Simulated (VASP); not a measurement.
# NbTe in VASP: notebook

Runs on NbTe. Level: PBE. Tasks: single point.

Everything below comes from runs of VASP 6.6.1. Logs are shortened: lines on timing, memory, paths and dates and some standing lists are left out, and cuts for length are marked.

**1. The cell of the first run**

Symmetry: P4/mmm, No. 123, tetragonal system. The conventional cell has a = 3.563 Å, b = 3.563 Å, c = 3.426 Å, α = 90.00°, β = 90.00°, γ = 90.00°. Within 4.0 Å of Nb (site symmetry 4/mmm) lie 8 Te at 3.05 Å and 6 Nb at 3.43 to 3.56 Å. Te (site symmetry 4/mmm) has 8 Nb at 3.05 Å and 6 Te at 3.43 to 3.56 Å within 4.0 Å.

**2. Single point, PBE**

File INCAR:

```
  ALGO = Normal
  EDIFF = 1E-6
  ENCUT = 500
  GGA = PE
  GGA_COMPAT = F
  ISIF = 2
  ISMEAR = -1
  LASPH = T
  LCHARG = F
  LREAL = F
  LWAVE = F
  NBANDS = 16
  NELM = 120
  PREC = Accurate
  SIGMA = 0.05
```

File KPOINTS:

```
k-points
0
Gamma
  6 6 7
```

File POSCAR:

```
NbTe
1.0
    3.5627280000      0.0000000000      0.0000000000
    0.0000000000      3.5627280000      0.0000000000
    0.0000000000      0.0000000000      3.4257000000
Nb Te
1 1
Direct
    0.5000000000      0.5000000000      0.5000000000
    0.0000000000      0.0000000000      0.0000000000
```

Potentials or basis: VASP PAW PBE potentials, release 64 (Nb_sv, Te).

On the command line:

```console
> cat potpaw_PBE.64/Nb_sv/POTCAR potpaw_PBE.64/Te/POTCAR > POTCAR
> mpirun -np 1 vasp_std > vasp.out
```

OUTCAR:

```text
EDIFF = 1E-6
   ENCUT = 500
   GGA = PE
   ISIF = 2
   ISMEAR = -1
   LASPH = T
   LREAL = F
   NELM = 120
   PREC = Accurate

 ion  position               nearest neighbor table
   1  0.500  0.500  0.500-   2 3.05   2 3.05   2 3.05   2 3.05   2 3.05   2 3.05   2 3.05   2 3.05

   2  0.000  0.000  0.000-   1 3.05   1 3.05   1 3.05   1 3.05   1 3.05   1 3.05   1 3.05   1 3.05

  LATTYP: Found a simple tetragonal cell.
 ALAT       =     3.5627280000
 C/A-ratio  =     0.9615384615

  Lattice vectors:

 A1 = (   3.5627280000,   0.0000000000,   0.0000000000)
 A2 = (   0.0000000000,   3.5627280000,   0.0000000000)
 A3 = (   0.0000000000,   0.0000000000,   3.4257000000)

Analysis of symmetry for initial positions (statically):
=====================================================================
 Subroutine PRICEL returns:
 Original cell was already a primitive cell.

 Routine SETGRP: Setting up the symmetry group for a
 simple tetragonal supercell.

 Subroutine GETGRP returns: Found 16 space group operations
 (whereof 16 operations were pure point group operations)
 out of a pool of 16 trial point group operations.

The static configuration has the point symmetry D_4h.

Analysis of symmetry for dynamics (positions and initial velocities):
=====================================================================
 Subroutine PRICEL returns:
 Original cell was already a primitive cell.

 Routine SETGRP: Setting up the symmetry group for a
 simple tetragonal supercell.

 Subroutine GETGRP returns: Found 16 space group operations
 (whereof 16 operations were pure point group operations)
 out of a pool of 16 trial point group operations.

The dynamic configuration has the point symmetry D_4h.

 Subroutine INISYM returns: Found 16 space group operations
 (whereof 16 operations are pure point group operations),
 and found     1 'primitive' translations

----------------------------------------------------------------------------------------

                                     Primitive cell

  volume of cell :      43.4825

  direct lattice vectors                    reciprocal lattice vectors
[... 76 lines left out ...]
   NGXF,Y,Z  is equivalent  to a cutoff of  26.13, 26.13, 27.18 a.u.
 SYSTEM =  unknown system
   PREC   = accura    normal or accurate (medium, high low for compatibility)
   ISTART =      0    job   : 0-new  1-cont  2-samecut
   ICHARG =      2    charge: 1-file 2-atom 10-const
   ISPIN  =      1    spin polarized calculation?
   LNONCOLLINEAR =      F non collinear calculations
   LSORBIT =      F    spin-orbit coupling
   LASPH  =      T    aspherical Exc in radial PAW
   ENCUT  =  500.0 eV  36.75 Ry    6.06 a.u.   6.50  6.50  6.25*2*pi/ulx,y,z
   NELM   =    120;   NELMIN=  2; NELMDL= -5     # of ELM steps
   EDIFF  = 0.1E-05   stopping-criterion for ELM
   LREAL  =      F    real-space projection
   EDIFFG = 0.1E-04   stopping-criterion for IOM
   NSW    =      0    number of steps for IOM
   IBRION =     -1    ionic relax: 0-MD 1-quasi-New 2-CG
   NFREE  =      0    steps in history (QN), initial steepest desc. (CG)
   ISIF   =      2    stress and relaxation
   ISYM   =      2    0-nonsym 1-usesym 2-fastsym
   POTIM  = 0.5000    time-step for ionic-motion
   TEBEG  =    0.0;   TEEND  =   0.0 temperature during run
   PSTRESS=    0.0 pullay stress
   NELECT =      19.0000    total number of electrons
   NUPDOWN=      -1.0000    fix difference up-down
   EMIN   =  10.00;   EMAX   =-10.00  energy-range for DOS
   EFERMI =   0.00;   METHOD = LEGACY
   ISMEAR =    -1;   SIGMA  =   0.05  broadening in eV -4-tet -1-fermi 0-gaus
   EFERMI_NEDOS =   21; number of points for ismear=-14 and -15
   IALGO  =     38    algorithm
   IMIX   =      4    mixing-type and parameters
     AMIX     =   0.40;   BMIX     =  1.00
     AMIX_MAG =   1.60;   BMIX_MAG =  1.00
  volume/ion in A,a.u.               =      21.74       146.72
  Fermi-wavevector in a.u.,A,eV,Ry     =   1.242285  2.347578 20.997481  1.543271
  Thomas-Fermi vector in A             =   2.376646
   LORBIT       =      0    0 simple, 1 ext, 2 COOP (PROOUT), +10 PAW based schemes
   GGA     = PE    functional components
   LHFCALC =     F    Hartree Fock is set to
   AEXX    =    0.0000 exact exchange contribution
   IVDW    =     0    specifies the selected vdW correction
   LEPSILON=     F    determine dielectric tensor
   LRPA    =     F    only Hartree local field effects (RPA)
 non-spin polarized calculation
  energy-cutoff  :      500.00
  volume of cell :       43.48
 maximum number of plane-waves:      1121
 NGX is ok and might be reduce to    28

 number of electron      18.9999999 magnetization

 Free energy of the ion-electron system (eV)
  ---------------------------------------------------
  ext. energy  EPLUGINS =         0.00000000
  ---------------------------------------------------
  free energy    TOTEN  =       -13.37404117 eV

  energy without entropy =      -13.34111438  energy(sigma->0) =      -13.35757777

 E-fermi :  10.8988     XC(G=0): -11.4283

 val. band max:       10.8896589172   @ k =   0.3333   0.0000   0.2857
 cond. band min:      10.9136184629   @ k =   0.3333   0.3333   0.4286
 fundamental gap:      0.0239595457
 Fermi energy:        10.8988139831

 k-point     1 :       0.0000    0.0000    0.0000
  band No.  band energies     occupation
      1     -44.5461      2.00000
      2     -20.5525      2.00000
      3     -20.5525      2.00000
      4     -20.5161      2.00000
      5      -2.9603      2.00000
      6       8.5245      2.00000
[... 433 lines left out ...]
      3     -20.6106      2.00000
      4     -20.5301      2.00000
      5      -1.1267      2.00000
      6       4.6811      2.00000
[... 8 lines left out ...]
     15      17.0842      0.00000
     16      20.3658      0.00000

 [... further k-points ...]
[... 5 lines left out ...]
  --------------------------------------------------------------------------------------
  -------------------------------------------------------------------------------------
  Total       -2.7312755     -2.7312755     -1.5405938      0.0000000      0.0000000     -0.0000000
  in kB     -100.6378672   -100.6378672    -56.7654458      0.0000000      0.0000000     -0.0000000
  external PRESSURE =     -86.0137267 kB  Pullay stress =       0.0000000 kB

 VOLUME and BASIS-vectors are now :
 -----------------------------------------------------------------------------
  energy-cutoff  :      500.00
  volume of cell :       43.48
      direct lattice vectors                 reciprocal lattice vectors
     3.562728000  0.000000000  0.000000000     0.280683791  0.000000000  0.000000000
     0.000000000  3.562728000  0.000000000     0.000000000  0.280683791  0.000000000
     0.000000000  0.000000000  3.425700000     0.000000000  0.000000000  0.291911142

 POSITION                                       TOTAL-FORCE (eV/Angst)
 -----------------------------------------------------------------------------------
      1.78136      1.78136      1.71285         0.000000      0.000000      0.000000
      0.00000      0.00000      0.00000         0.000000      0.000000      0.000000
 -----------------------------------------------------------------------------------
    total drift:                                0.000000      0.000000      0.000000

  FREE ENERGIE OF THE ION-ELECTRON SYSTEM (eV)
  ---------------------------------------------------
  free  energy   TOTEN  =       -13.3740411676 eV

  energy  without entropy=      -13.3411143779  energy(sigma->0) =      -13.35757777
```

Wall time 24 s (1 thread of Intel Xeon 8481C, shared host); peak memory 0.17 GiB.

Results:

| Property | Result |
| --- | --- |
| Free energy | -13.3740 eV |
| Pressure | -8.6 GPa |
| Band gap on the k mesh | zero (an odd number of electrons rules out a gap without spin polarisation) |

Caveat: the cell stands under tension; spin-orbit coupling is left out, which moves the levels of the heavy elements; an odd number of electrons without spin polarisation forces a metal; a magnetic or distorted state may lie lower.

**3. Single point, PBE**

This run uses another cell than the first one, of 20.10 Å³/atom.

File INCAR:

```
PREC = Accurate
ENCUT = 500
EDIFF = 1E-6
ISMEAR = -1
SIGMA = 0.04
LREAL = False
LASPH = True
NELM = 120
ALGO = Normal
ISIF = 2
LWAVE = False
LCHARG = True
GGA = PE
LELF = True
LVHAR = True
NBANDS = 16
GGA_COMPAT = False
```

File KPOINTS:

```
regular mesh
0
Gamma
  5 5 5
```

File POSCAR:

```
NbTe
1.0
    3.4257000000      0.0000000000      0.0000000000
    0.0000000000      3.4257000000      0.0000000000
    0.0000000000      0.0000000000      3.4257000000
Nb Te
1 1
Direct
    0.5000000000      0.5000000000      0.5000000000
    0.0000000000      0.0000000000      0.0000000000
```

Potentials or basis: VASP PAW PBE potentials, release 64 (Nb_sv, Te).

On the command line:

```console
> cat potpaw_PBE.64/Nb_sv/POTCAR potpaw_PBE.64/Te/POTCAR > POTCAR
> mpirun -np 1 vasp_std > vasp.out
```

Wall time 9.3 s (1 thread of Intel Xeon (Emerald Rapids), shared host); peak memory 0.16 GiB.

Results (log left out):

| Property | Result |
| --- | --- |
| Free energy | -13.5351 eV |
| Pressure | -0.2 GPa |
| Band gap on the k mesh | zero (an odd number of electrons rules out a gap without spin polarisation) |

Levels at points of the mesh, in eV from the Fermi level:
| k point | band 6 | band 7 | band 8 | band 9 | band 10 | band 11 | band 12 | band 13 |
| --- | --- | --- | --- | --- | --- | --- | --- | --- |
| (0.00, 0.00, 0.00) | -2.76 | -2.76 | -1.31 | -1.31 | -1.31 | 0.96 | 0.96 | 0.96 |

Caveat: the k points lie up to 0.37 Å⁻¹ apart, too coarse for converged energies and pressures of a metal; spin-orbit coupling is left out, which moves the levels of the heavy elements; an odd number of electrons without spin polarisation forces a metal; a magnetic or distorted state may lie lower.

**4. Single point, PBE**

This run uses another cell than the first one, of 20.10 Å³/atom.

File INCAR:

```
PREC = Accurate ; ENCUT = 500
EDIFF = 1E-6 ; ISMEAR = -1
SIGMA = 0.05 ; LREAL = False
LASPH = True ; NELM = 120
ALGO = Normal ; ISIF = 2
LWAVE = False ; LCHARG = True
GGA = PE ; LELF = True
LVHAR = True ; NBANDS = 16
GGA_COMPAT = False
```

File KPOINTS:

```
regular mesh
0
Gamma
  7 7 7
```

POSCAR is that of step 3.

On the command line:

```console
> cat potpaw_PBE.64/Nb_sv/POTCAR potpaw_PBE.64/Te/POTCAR > POTCAR
> mpirun -np 1 vasp_std > vasp.out
```

Wall time 28 s (1 thread of Intel Xeon 8481C, shared host); peak memory 0.16 GiB.

Results (log left out):

| Item | Value |
| --- | --- |
| Free energy | -13.5250 eV |
| Pressure | -0.3 GPa |
| Band gap on the k mesh | zero (an odd number of electrons rules out a gap without spin polarisation) |

Levels at points of the mesh, in eV from the Fermi level:
```csv
k point,band 7,band 8,band 9,band 10,band 11,band 12,band 13,band 14
"(0.00, 0.00, 0.00)",-2.66,-1.20,-1.20,-1.20,1.04,1.04,1.04,3.56
```

Caveat: spin-orbit coupling is left out, which moves the levels of the heavy elements; an odd number of electrons without spin polarisation forces a metal; a magnetic or distorted state may lie lower.

**5. The runs side by side**

```csv
cell,k mesh,smearing,gap on the mesh (eV),pressure (GPa)
"a = 3.563, b = 3.563, c = 3.426 Å, 2 atoms",6 × 6 × 7,fermi-dirac 0.05 eV,none,-8.6
"a = 3.426 Å, 2 atoms",5 × 5 × 5,fermi-dirac 0.04 eV,none,-0.2
"a = 3.426 Å, 2 atoms",7 × 7 × 7,fermi-dirac 0.05 eV,none,-0.3
```

Alike in all rows: task single point; level PBE; potentials or basis VASP PAW PBE potentials, release 64 (Nb_sv, Te); no spin polarisation; cutoff (eV) 500.

Caveats: some runs use coarse meshes; spin-orbit coupling is left out, which moves the levels of the heavy elements; an odd number of electrons without spin polarisation forces a metal; a magnetic or distorted state may lie lower; the cell stands under tension (at least some runs).

Absolute energies hang on the potentials; compare differences alone.

The gap in the log of VASP goes by the Fermi energy; the results here count the filled bands.